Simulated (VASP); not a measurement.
Be7Te:

```
Be Te
1.0
     5.38617    0.00000    0.00000
    -2.69309    4.66456    0.00000
     0.00000    0.00000    4.33917
Be Te
7 1
Direct
  0.99961 0.49980 0.00000
  0.50020 0.00039 0.00000
  0.50020 0.49980 0.00000
  0.16493 0.83507 0.50000
  0.16493 0.32986 0.50000
  0.67014 0.83507 0.50000
  0.66667 0.33333 0.50000
  0.00000 0.00000 0.00000
```

The cell was generated, and may not be a known phase.

```yaml
Program: VASP 6.6.1
Task: relaxation of cell and atoms
Functional: PBE
Potentials_or_basis: VASP PAW PBE potentials, release 64 (Be, Te)
Cutoff: 600 eV
k_mesh: 4 × 4 × 4
Occupations: gaussian, width 0.2 eV
Spin: no spin polarisation
```

At the start: pressure -12.2 GPa; volume 13.63 Å³/atom.

Question: Where does the relaxation end?

Answer: Over 16 steps the energy falls by 259.2 meV/atom and the volume is 11.48 Å³/atom (-15.8 %); space group P-6m2 (No. 187, to 0.1 Å) before and after.

Step by step:
```csv
step,energy change (eV),largest force (eV/Å),pressure (GPa),volume (Å³)
1,0.0000,1.2297,-12.16,109.02
2,-1.0907,1.4521,-4.12,93.50
3,-1.2641,1.4818,2.92,86.29
4,-1.6215,0.8518,3.36,85.53
5,-1.7563,0.2214,5.02,84.75
6,-1.8640,0.2315,-0.47,90.10
7,-1.8656,0.2317,-1.19,90.96
8,-1.9048,0.2193,-0.92,91.12
9,-2.0236,0.1766,-0.29,91.49
10,-1.7580,2.0198,2.98,91.69
11,-2.0368,0.6116,0.23,91.60
12,-2.0393,0.5007,0.09,91.57
13,-2.0578,0.4121,0.03,91.73
14,-2.0607,0.3656,0.06,91.82
15,-2.0703,0.1798,-0.14,91.83
16,-2.0738,0.0640,-0.35,91.84
```

Final structure:
```yaml
crystal:
  lattice:
    - [5.40800, 0.00000, 0.00000]
    - [-2.70400, 4.68347, 0.00000]
    - [0.00000, 0.00000, 3.62599]
  atoms:
    - { symbol: Be, position: [0.96213, 0.48107, 0.00000] }
    - { symbol: Be, position: [0.51893, 0.03787, 0.00000] }
    - { symbol: Be, position: [0.51893, 0.48107, 0.00000] }
    - { symbol: Be, position: [0.20717, 0.79283, 0.50000] }
    - { symbol: Be, position: [0.20717, 0.41435, 0.50000] }
    - { symbol: Be, position: [0.58565, 0.79283, 0.50000] }
    - { symbol: Be, position: [0.66667, 0.33333, 0.50000] }
    - { symbol: Te, position: [0.00000, 0.00000, 0.00000] }
```

Caveat: the k points lie up to 0.43 Å⁻¹ apart in the final cell, too coarse for converged energies and pressures of a metal; the volume moved by over 15 % at a fixed basis, so the end points are rough; the relaxation stopped at a loose force limit of 0.08 eV/Å, so its end isn't a converged minimum.

Timing: the PBE cell relaxation behind this (8 atoms in its input) took 6.9 min of wall time on one MPI rank of Intel Xeon 8481C. Launch command: `mpirun -np 1 vasp_std > vasp.out`. The host was shared with other jobs.
